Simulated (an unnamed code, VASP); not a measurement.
**Mg2Ga2O3: VASP beside the unnamed code**

```
Mg Ga O
1.0
     3.04075   -4.72770    0.00000
     3.04075    4.72770    0.00000
     0.00000    0.00000    2.94525
Mg Ga O
2 2 3
Direct
  0.72473 0.27527 0.50000
  0.27527 0.72473 0.50000
  0.78580 0.78580 0.00000
  0.21420 0.21420 0.00000
  0.00000 0.50000 0.00000
  0.50000 0.00000 0.00000
  0.50000 0.50000 0.50000
```

Change from the starting cell: elements ordered on the sites of the KF type, Mg/Ga on K and O/vacancy on F (Cmmm, No. 65).

Alike in both runs: functional PBE; k mesh 2 × 2 × 4; occupations gaussian, width 0.15 eV; no spin polarisation.

The unnamed code relaxed the structure, and its values are those at the end. VASP's run is a single point on that final structure, the one shown.

|  | VASP | unnamed code |
| --- | --- | --- |
| version | VASP 6.6.1 | unnamed code |
| potentials or method | VASP PAW PBE potentials, release 64 (Mg, Ga_d, O) | scalar-relativistic, plane waves, PAW |
| plane-wave cutoff (eV) | 520 | 420 |
| valence electrons in the cell | 48 | 64 |

The unnamed code gave:

| Quantity | Value |
| --- | --- |
| gap on the k mesh at the Fermi level (eV) | none |
| pressure (GPa) | -0.3 |
| rms of the force components (eV/Å) | 0.006 |

Question: Which values does VASP return?

Answer: gap on the k mesh at the Fermi level (eV): none; pressure (GPa): -0.5; rms of the force components (eV/Å): 0.003.

A gap of «none» marks a metal or a gap that the smearing closes. VASP's potentials hold 48 valence electrons a cell and the unnamed code's 64, so a difference there can come from the potentials and not from the codes.

The k mesh is coarse, so the values compare programs but aren't converged.

Time and hardware:

|  | VASP | unnamed code |
| --- | --- | --- |
| wall time | not given | 10 s |
| run on | 1 core | 1 thread |
| processor | AMD EPYC 9R45 (Zen 5) | Intel Xeon 6975P-C (Granite Rapids) |
| launch command | `mpirun -np 1 vasp_std > vasp.out` | `dft run input.yaml --threads 1 --pin off --max-ram 2560MiB --backend cpu --events-out ev --progress --plain --runs-dir out` |

Each time is that of a single run on a host shared with other jobs, which can slow it. The unnamed code's time covers its whole relaxation, of 8 steps. The unnamed code was a development build. These times show the scale of the cost.
